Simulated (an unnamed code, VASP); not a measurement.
# Two plane-wave programs on SrTiO3

INCAR

```
SYSTEM = SrTiO3
PREC     = Accurate       ! precision mode
ENCUT    = 520            ! plane-wave cutoff, eV
EDIFF    = 1E-7           ! SCF threshold, eV
ISMEAR   = 0              ! smearing method
SIGMA    = 0.05           ! smearing width, eV
LREAL    = .False.        ! projectors in reciprocal space
LASPH    = .True.         ! aspherical terms in the spheres
NELM     = 80             ! most SCF steps
ALGO     = Normal         ! electronic algorithm
ISIF     = 2              ! what is computed and relaxed
LWAVE    = .False.        ! write WAVECAR
LCHARG   = .False.        ! write CHGCAR
GGA      = PS             ! functional
NBANDS   = 28             ! bands
```

File KPOINTS:

```
regular mesh
0
Gamma
  8 8 8
  0 0 0
```

File POSCAR:

```
SrTiO3
1.0
    3.8911201355      0.0000000000      0.0000000000
    0.0000000000      3.8911201355      0.0000000000
    0.0000000000      0.0000000000      3.8911201355
Sr Ti O
1 1 3
Direct
    0.0000000000     -0.0045430799     -0.0045430799
    0.5000000000      0.5000000000      0.5000000000
    0.0000000000      0.5000000000      0.5000000000
    0.5000000000      0.0000000000      0.5000000000
    0.5000000000      0.5000000000      0.0000000000
```

Input for the unnamed code:

```yaml
crystal:
  lattice:
    - [3.8911201355, 0.0, 0.0]
    - [0.0, 3.8911201355, 0.0]
    - [0.0, 0.0, 3.8911201355]
  atoms:
    - { symbol: Sr, position: [0.0, -0.0045430799, -0.0045430799] }
    - { symbol: Ti, position: [0.5, 0.5, 0.5] }
    - { symbol: O, position: [0.0, 0.5, 0.5] }
    - { symbol: O, position: [0.5, 0.0, 0.5] }
    - { symbol: O, position: [0.5, 0.5, 0.0] }
basis:
  ecutwfc: 420
kpoints:
  mp_grid: { grid: [8, 8, 8] }
hamiltonian:
  xc: pbesol
scf:
  occupations: { method: gaussian, width: 0.05 }
output:
  forces: true
  stress: true
  eigenvalues: true
```

Change from the starting cell: all Sr atoms moved +0.025 Å, as atom 1 towards its neighbour atom 3 (O) at 2.751 Å.

Alike in both runs: task single point; functional PBEsol; k mesh 8 × 8 × 8; occupations gaussian, width 0.05 eV; no spin polarisation.

|  | VASP | unnamed code |
| --- | --- | --- |
| version | VASP 6.6.1 | unnamed code |
| potentials or method | VASP PAW PBE potentials, release 64 (Sr_sv, Ti_sv, O) | scalar-relativistic, plane waves, PAW |
| plane-wave cutoff (eV) | 520 | 420 |
| valence electrons in the cell | 40 | 40 |

|  | VASP | unnamed code | unnamed code less VASP |
| --- | --- | --- | --- |
| gap on the k mesh at the Fermi level (eV) | 1.82 | 1.85 | +0.032 |
| least direct gap on the mesh (eV) | 2.17 | 2.19 | +0.021 |
| pressure (GPa) | 0.7 | 0.0 | -0.68 |
| rms of the force components (eV/Å) | 0.032 | 0.031 | -0.0008 |

VASP's potentials were made for PBE, not for PBEsol. Atom by atom the forces differ by 0.001 eV/Å (rms over components).

Cost of the runs:

|  | unnamed code | VASP |
| --- | --- | --- |
| wall time | 17 s | not given |
| run on | 1 thread | 1 core |
| processor | Arm Neoverse V1 | Intel Xeon 6975P-C (Granite Rapids) |
| launch command | `dft run input.yaml --threads 1 --pin off --max-ram 2560MiB --backend cpu --events-out ev --progress --plain --runs-dir out` | `mpirun -np 1 vasp_std > vasp.out` |

Each run was timed once on a host shared with other jobs, which can slow it. A run may also have computed things that aren't shown. The unnamed code was a development build.
